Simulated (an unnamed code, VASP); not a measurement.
# CdS: VASP beside the unnamed code

Contents of INCAR:

```
PREC     = Accurate       # precision mode
ENCUT    = 630            # plane-wave cutoff, eV
EDIFF    = 1E-6           # SCF threshold, eV
ISMEAR   = 0              # smearing method
SIGMA    = 0.05           # smearing width, eV
LREAL    = F              # projectors in reciprocal space
LASPH    = T              # aspherical terms in the spheres
NELM     = 120            # most SCF steps
ALGO     = Normal         # electronic algorithm
ISIF     = 2              # what is computed and relaxed
LWAVE    = F              # write WAVECAR
LCHARG   = F              # write CHGCAR
NBANDS   = 20             # bands
GGA_COMPAT= F
```

KPOINTS

```
regular mesh
0
Gamma
  9 9 6
```

POSCAR

```
CdS
1.0
    4.2611695877      0.0000000000      0.0000000000
   -2.1305847939      3.6902811128      0.0000000000
    0.0000000000      0.0000000000      5.8041729400
Cd S
1 1
Direct
    0.0000000000      0.0000000000      0.4426919200
    0.6666666667      0.3333333333      0.4343080800
```

Input for the unnamed code:

```yaml
crystal:
  lattice:
    - [4.2611695877, 0.0, 0.0]
    - [-2.1305847939, 3.6902811128, 0.0]
    - [0.0, 0.0, 5.80417294]
  atoms:
    - { symbol: Cd, position: [0.0, 0.0, 0.44269192] }
    - { symbol: S, position: [0.6666666667, 0.3333333333, 0.43430808] }
basis:
  ecutwfc: 420
kpoints:
  mp_grid: { grid: [9, 9, 6] }
hamiltonian:
  xc: lda
scf:
  occupations: { method: gaussian, width: 0.05 }
output:
  forces: true
  stress: true
  eigenvalues: true
```

Alike in both runs: task single point; functional LDA; k mesh 9 × 9 × 6; occupations gaussian, width 0.05 eV; no spin polarisation.

```csv
,VASP,unnamed code
version,VASP 6.6.1,unnamed code
potentials or method,"VASP PAW LDA potentials, release 64 (Cd_sv_GW, S)","scalar-relativistic, plane waves, PAW"
plane-wave cutoff (eV),630,420
valence electrons in the cell,26,26
```

The unnamed code gave:

- gap on the k mesh at the Fermi level (eV): 1.25
- least direct gap on the mesh (eV): 1.27
- pressure (GPa): -2.5
- traceless stress, the component that is largest in VASP (GPa): 2.40
- rms of the force components (eV/Å): 0.015

Task: Which values does VASP return?

Result: gap on the k mesh at the Fermi level (eV): 1.27; least direct gap on the mesh (eV): 1.28; pressure (GPa): -2.5; traceless stress, the component that is largest in VASP (GPa): 2.34; rms of the force components (eV/Å): 0.015.

LDA's correlation is that of Perdew and Zunger in VASP and of Perdew and Wang (1992) in the unnamed code. Atom by atom the forces differ by 0.000 eV/Å (rms over components).
